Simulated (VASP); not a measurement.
# EuBi (F-43m) in VASP: single point with PBEsol

Aim: the single point of EuBi with PBEsol.

Program: VASP 6.6.1. These are calculated values, not measurements. Logs are shortened: lines on timing, memory, paths and dates and some standing lists are left out, and cuts for length are marked.

## (1) The cell of the first run

It takes space group F-43m (No. 216, cubic). Conventional cell: a = 7.314 Å, b = 7.314 Å, c = 7.314 Å, α = 90.00°, β = 90.00°, γ = 90.00°. Within 4.2 Å of Eu (site symmetry -43m) lie 4 Bi at 3.17 Å. Within 4.2 Å of Bi (site symmetry -43m) lie 4 Eu at 3.17 Å.

## (2) Single point, PBEsol, collinear spin, ferromagnetic start (48.91 Å³/atom)

Input file INCAR:

```
SYSTEM = EuBi
ALGO     = All            ! electronic algorithm
EDIFF    = 1E-6           ! SCF threshold, eV
ENCUT    = 690            ! plane-wave cutoff, eV
GGA      = PS             ! functional
GGA_COMPAT= .FALSE.      
ISEARCH  = 1            
ISIF     = 2              ! what is computed and relaxed
ISMEAR   = 0              ! smearing method
ISPIN    = 2              ! spin polarisation
KPAR     = 4            
LASPH    = .TRUE.         ! aspherical terms in the spheres
LCHARG   = .TRUE.         ! write CHGCAR
LMAXMIX  = 6              ! l up to which the mixer works
LORBIT   = 11             ! projections on sites
LREAL    = .FALSE.        ! projectors in reciprocal space
LVHAR    = .TRUE.       
LWAVE    = .FALSE.        ! write WAVECAR
MAGMOM   = 7.23 0         ! initial moments
NBANDS   = 27             ! bands
NELM     = 300            ! most SCF steps
PREC     = Accurate       ! precision mode
SIGMA    = 0.05           ! smearing width, eV
```

Input file KPOINTS:

```
k-points
0
G
  8 8 8
  0 0 0
```

Input file POSCAR:

```
EuBi
1.0
    0.0000000000      3.6571423593      3.6571423593
    3.6571423593      0.0000000000      3.6571423593
    3.6571423593      3.6571423593      0.0000000000
Eu Bi
1 1
Direct
    0.0000000000      0.0000000000      0.0000000000
    0.2500000000      0.2500000000      0.2500000000
```

Potentials or basis: VASP PAW PBE potentials, release 64 (Eu, Bi_d).

On the command line:

```
$ cat potpaw_PBE.64/Eu/POTCAR potpaw_PBE.64/Bi_d/POTCAR > POTCAR
$ mpirun -np 4 vasp_std > vasp.out
```

OUTCAR:

```text
SYSTEM = EuBi
   EDIFF = 1E-6
   ENCUT = 690
   GGA = PS
   ISIF = 2
   ISMEAR = 0
   ISPIN = 2
   LASPH = .TRUE.
   LORBIT = 11
   LREAL = .FALSE.
   NELM = 300
   PREC = Accurate

 ion  position               nearest neighbor table
   1  0.000  0.000  0.000-   2 3.17   2 3.17   2 3.17   2 3.17
   2  0.250  0.250  0.250-   1 3.17   1 3.17   1 3.17   1 3.17

  LATTYP: Found a face centered cubic cell.
 ALAT       =     7.3142847186

  Lattice vectors:

 A1 = (   0.0000000000,   3.6571423593,   3.6571423593)
 A2 = (   3.6571423593,   0.0000000000,   3.6571423593)
 A3 = (   3.6571423593,   3.6571423593,   0.0000000000)

Analysis of symmetry for initial positions (statically):
=====================================================================
 Subroutine PRICEL returns:
 Original cell was already a primitive cell.

 Routine SETGRP: Setting up the symmetry group for a
 face centered cubic supercell.

 Subroutine GETGRP returns: Found 24 space group operations
 (whereof 24 operations were pure point group operations)
 out of a pool of 48 trial point group operations.

The static configuration has the point symmetry T_d .

Analysis of symmetry for dynamics (positions and initial velocities):
=====================================================================
 Subroutine PRICEL returns:
 Original cell was already a primitive cell.

 Routine SETGRP: Setting up the symmetry group for a
 face centered cubic supercell.

 Subroutine GETGRP returns: Found 24 space group operations
 (whereof 24 operations were pure point group operations)
 out of a pool of 48 trial point group operations.

The dynamic configuration has the point symmetry T_d .

Analysis of structural, dynamic, and magnetic symmetry:
=====================================================================
 Subroutine PRICEL returns:
 Original cell was already a primitive cell.

 Routine SETGRP: Setting up the symmetry group for a
 face centered cubic supercell.

 Subroutine GETGRP returns: Found 24 space group operations
 (whereof 24 operations were pure point group operations)
 out of a pool of 48 trial point group operations.

The overall configuration has the point symmetry T_d .

 Subroutine INISYM returns: Found 24 space group operations
 (whereof 24 operations are pure point group operations),
 and found     1 'primitive' translations

[... 117 lines left out ...]
  Thomas-Fermi vector in A             =   2.264681
   LORBIT       =     11    0 simple, 1 ext, 2 COOP (PROOUT), +10 PAW based schemes
   GGA     = PS    functional components
   LHFCALC =     F    Hartree Fock is set to
   AEXX    =    0.0000 exact exchange contribution
   IVDW    =     0    specifies the selected vdW correction
   LEPSILON=     F    determine dielectric tensor
   LRPA    =     F    only Hartree local field effects (RPA)
 spin polarized calculation
 Gauss-broadening in eV      SIGMA  =   0.05
  energy-cutoff  :      690.00
  volume of cell :       97.83
 maximum number of plane-waves:      4056
 NGX is ok and might be reduce to    48

 number of electron      31.9999998 magnetization       6.0001485

 Free energy of the ion-electron system (eV)
  ---------------------------------------------------
  ext. energy  EPLUGINS =         0.00000000
  ---------------------------------------------------
  free energy    TOTEN  =       -16.27638463 eV

  energy without entropy =      -16.27063844  energy(sigma->0) =      -16.27351154

 E-fermi :   1.3116     XC(G=0):  -8.0178

 val. band max:        1.3022932025   @ k =  -0.3750   0.5000   0.1250
 cond. band min:       1.3176873450   @ k =   0.3750   0.0000   0.0000
 fundamental gap:      0.0153941425
 Fermi energy:         1.3116132193

 spin component 1

 k-point     1 :       0.0000    0.0000    0.0000
  band No.  band energies     occupation
      1     -39.9668      1.00000
      2     -19.8411      1.00000
      3     -19.8411      1.00000
      4     -19.8411      1.00000
      5     -19.7551      1.00000
      6     -19.7551      1.00000
[... 709 lines left out ...]
     26       6.3911      0.00000
     27       8.9928      0.00000

 [... further k-points ...]

 spin component 2

 k-point     1 :       0.0000    0.0000    0.0000
  band No.  band energies     occupation
      1     -36.9995      1.00000
      2     -19.8724      1.00000
      3     -19.8724      1.00000
      4     -19.8724      1.00000
      5     -19.8247      1.00000
      6     -19.8247      1.00000
[... 709 lines left out ...]
     26       6.8008      0.00000
     27       9.2079      0.00000

 [... further k-points ...]

------------------------ aborting loop because EDIFF is reached ----------------------------------------

  FORCE on cell =-STRESS in cart. coord.  units (eV):
  Direction    XX          YY          ZZ          XY          YZ          ZX
  --------------------------------------------------------------------------------------
  -------------------------------------------------------------------------------------
  Total       -0.3173348     -0.3173348     -0.3173348      0.0000000     -0.0000000      0.0000000
  in kB       -5.1972392     -5.1972392     -5.1972392      0.0000000     -0.0000000      0.0000000
  external PRESSURE =      -5.1972392 kB  Pullay stress =       0.0000000 kB

 VOLUME and BASIS-vectors are now :
 -----------------------------------------------------------------------------
  energy-cutoff  :      690.00
  volume of cell :       97.83
      direct lattice vectors                 reciprocal lattice vectors
     0.000000000  3.657142359  3.657142359    -0.136718769  0.136718769  0.136718769
     3.657142359  0.000000000  3.657142359     0.136718769 -0.136718769  0.136718769
     3.657142359  3.657142359  0.000000000     0.136718769  0.136718769 -0.136718769

 POSITION                                       TOTAL-FORCE (eV/Angst)
 -----------------------------------------------------------------------------------
      0.00000      0.00000      0.00000        -0.000000     -0.000000     -0.000000
      1.82857      1.82857      1.82857         0.000000      0.000000      0.000000
 -----------------------------------------------------------------------------------
    total drift:                               -0.000000     -0.000000     -0.000000

  FREE ENERGIE OF THE ION-ELECTRON SYSTEM (eV)
  ---------------------------------------------------
  free  energy   TOTEN  =       -16.2763846338 eV

  energy  without entropy=      -16.2706377214  energy(sigma->0) =      -16.27351118

 total charge

# of ion       s       p       d       f       tot
--------------------------------------------------
    1        2.055   5.697   0.332   6.549  14.632
    2        1.446   1.665   9.873   0.000  12.984
--------------------------------------------------
tot          3.501   7.361  10.204   6.549  27.616

 magnetization (x)

# of ion       s       p       d       f       tot
--------------------------------------------------
    1       -0.004  -0.117   0.013   6.519   6.412
    2       -0.006  -0.311   0.002   0.000  -0.315
--------------------------------------------------
tot         -0.010  -0.428   0.015   6.519   6.097
```

It took 11 min on 4 MPI ranks of Intel Xeon Platinum 8375C at 2.90GHz (Ice Lake), shared host; peak memory 0.71 GiB.

Results:

```yaml
Free_energy: -16.2764 eV
Pressure: -0.5 GPa
Band_gap_on_the_k_mesh: zero (filled and empty bands overlap)
Net_moment: 6.00 μB per cell
Site_moments: Eu +6.41; Bi -0.32 μB
Valence_electrons_inside_the_program's_atomic_spheres: Eu 14.63; Bi 12.98
```

Caveat: the PAW data sets were made with another functional, which shifts forces and pressure a little; spin-orbit coupling is left out, which moves the levels of the heavy elements; semilocal functionals describe open f shells poorly, which spoils levels, moments and volumes. The state reached can hang on the start; a lower one may exist.
